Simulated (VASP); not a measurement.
Input of a VASP 6.6.1 run:

INCAR

```
PREC = Accurate
ENCUT = 600
EDIFF = 1E-8
ISMEAR = -1
SIGMA = 0.15
LREAL = False
LASPH = True
NELM = 60
ALGO = Fast
ISIF = 3
LWAVE = False
LCHARG = False
GGA = PS
NBANDS = 12
IBRION = 6
NFREE = 2
POTIM = 0.015
NSW = 1
```

Contents of KPOINTS:

```
Automatic mesh
0
Gamma
  20 20 20
```

The input POSCAR:

```
Ag
1.0
   -1.5919437636      1.5919437636      1.5919437636
    1.5919437636     -1.5919437636      1.5919437636
    1.5919437636      1.5919437636     -1.5919437636
Ag
1
Direct
    0.0000000000      0.0000000000      0.0000000000
```

Potentials or basis: VASP PAW PBE potentials, release 64 (Ag).

Command:

```sh
$ cat potpaw_PBE.64/Ag/POTCAR > POTCAR
$ mpirun -np 1 vasp_std > vasp.out
```

**Question.** Predict the elastic constants C11, C12, C44.

**Answer.** 132, 147, 74 GPa.

**Question.** Predict the Voigt bulk modulus.

**Answer.** 142 GPa.

Clamped-ion elastic tensor (GPa):
```
132 147 147   0   0   0
147 132 147   0   0   0
147 147 132   0   0   0
  0   0   0  74   0   0
  0   0   0   0  74   0
  0   0   0   0   0  74
```

On the elastic constants: the cell is under a pressure of 4.7 GPa, the mean of the first three numbers on the first "in kB" line of OUTCAR. By the convention of its IBRION = 6 tables, VASP leaves the pressure out of the nine constants of the upper-left block (C11, C12, …, C33). The slopes of stress against strain, which give the moduli and decide stability, include it. So 4.7 GPa was added to those nine, and the others, such as C44, are unchanged. That makes C11 132 GPa in place of 128, and the Voigt bulk modulus 142 GPa in place of 138.

Caveat: the cell is under stress, which shifts elastic constants; the elastic tensor has a negative eigenvalue, so either the cell is unstable as it stands or the mesh is too thin; the PAW data sets were made with another functional, which shifts forces and pressure a little.

Run time: the PBEsol elastic-constant run behind this took 65 min (wall time) on one MPI rank of virtual AMD Turin. The host was shared with other jobs, which can slow a run.
